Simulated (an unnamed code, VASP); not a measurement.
## Ge2Sb2Te5 in VASP and in the unnamed code

File INCAR:

```
SYSTEM = Ge2Sb2Te5
  PREC = Accurate
  ENCUT = 520
  EDIFF = 1E-6
  ISMEAR = 0
  SIGMA = 0.03
  LREAL = .FALSE.
  LASPH = .TRUE.
  NELM = 80
  ALGO = Normal
  ISIF = 2
  LWAVE = .FALSE.
  LCHARG = .FALSE.
  GGA = PE
  NBANDS = 44
```

KPOINTS

```
regular mesh
0
G
  12 12 2
  0 0 0
```

The input POSCAR:

```
Ge2Sb2Te5
1.0
    4.0234612735      0.0000000000      0.0000000000
   -2.0117306367      3.4844196740      0.0000000000
    0.0000000000      0.0000000000     18.1490291126
Ge Sb Te
2 2 5
Direct
    0.0000000000      0.0000000000      0.3313200918
    0.0000000000      0.0000000000      0.6686799082
    0.3333333333      0.6666666667      0.1120971408
    0.6666666667      0.3333333333      0.8879028592
    0.0000000000      0.0000000000      0.0000000000
    0.3333333333      0.6666666667      0.7914345914
    0.6666666667      0.3333333333      0.2085654086
    0.3333333333      0.6666666667      0.4096023866
    0.6666666667      0.3333333333      0.5903976134
```

Input for the unnamed code:

```yaml
crystal:
  lattice:
    - [4.0234612735, 0.0, 0.0]
    - [-2.0117306367, 3.484419674, 0.0]
    - [0.0, 0.0, 18.1490291126]
  atoms:
    - { symbol: Ge, position: [0.0, 0.0, 0.3313200918] }
    - { symbol: Ge, position: [0.0, 0.0, 0.6686799082] }
    - { symbol: Sb, position: [0.3333333333, 0.6666666667, 0.1120971408] }
    - { symbol: Sb, position: [0.6666666667, 0.3333333333, 0.8879028592] }
    - { symbol: Te, position: [0.0, 0.0, 0.0] }
    - { symbol: Te, position: [0.3333333333, 0.6666666667, 0.7914345914] }
    - { symbol: Te, position: [0.6666666667, 0.3333333333, 0.2085654086] }
    - { symbol: Te, position: [0.3333333333, 0.6666666667, 0.4096023866] }
    - { symbol: Te, position: [0.6666666667, 0.3333333333, 0.5903976134] }
basis:
  ecutwfc: 420
kpoints:
  mp_grid: { grid: [12, 12, 2] }
hamiltonian:
  xc: pbe
scf:
  occupations: { method: gaussian, width: 0.03 }
output:
  forces: true
  stress: true
  eigenvalues: true
```

Alike in both runs: task single point; functional PBE; k mesh 12 × 12 × 2; occupations gaussian, width 0.03 eV; no spin polarisation.

```csv
,VASP,unnamed code
version,VASP 6.6.1,unnamed code
potentials or method,"VASP PAW PBE potentials, release 64 (Ge_d, Sb, Te)","scalar-relativistic, plane waves, PAW"
plane-wave cutoff (eV),520,420
valence electrons in the cell,68,138
```

```csv
,VASP,unnamed code,unnamed code less VASP
gap on the k mesh at the Fermi level (eV),none,none,-
pressure (GPa),6.6,6.7,+0.07
"traceless stress, the component that is largest in VASP (GPa)",-1.48,-1.50,-0.017
rms of the force components (eV/Å),0.321,0.304,-0.0163
```

Atom by atom the forces differ by 0.017 eV/Å (rms over components). A gap of «none» marks a metal or a gap that the smearing closes. With one functional, cell and mesh, what is left measures potentials, basis and numerics. VASP's potentials hold 68 valence electrons a cell and the unnamed code's 138, so a difference there can come from the potentials and not from the codes.

Neither program's run includes spin-orbit coupling.

Time and hardware:

|  | VASP | unnamed code |
| --- | --- | --- |
| wall time | not given | 11 s |
| run on | 1 core | 2 threads |
| processor | AMD EPYC 7R13 (Zen 3) | Intel Xeon 6975P-C (Granite Rapids) |
| launch command | `mpirun -np 1 vasp_std > vasp.out` | `dft run input.yaml --threads 2 --pin off --max-ram 4096MiB --backend cpu --events-out ev --progress --plain --runs-dir out` |

Each run was timed once on a shared host, so it is rough. A run may also have computed things that aren't shown. The unnamed code was a development build. These times show the scale of the cost.
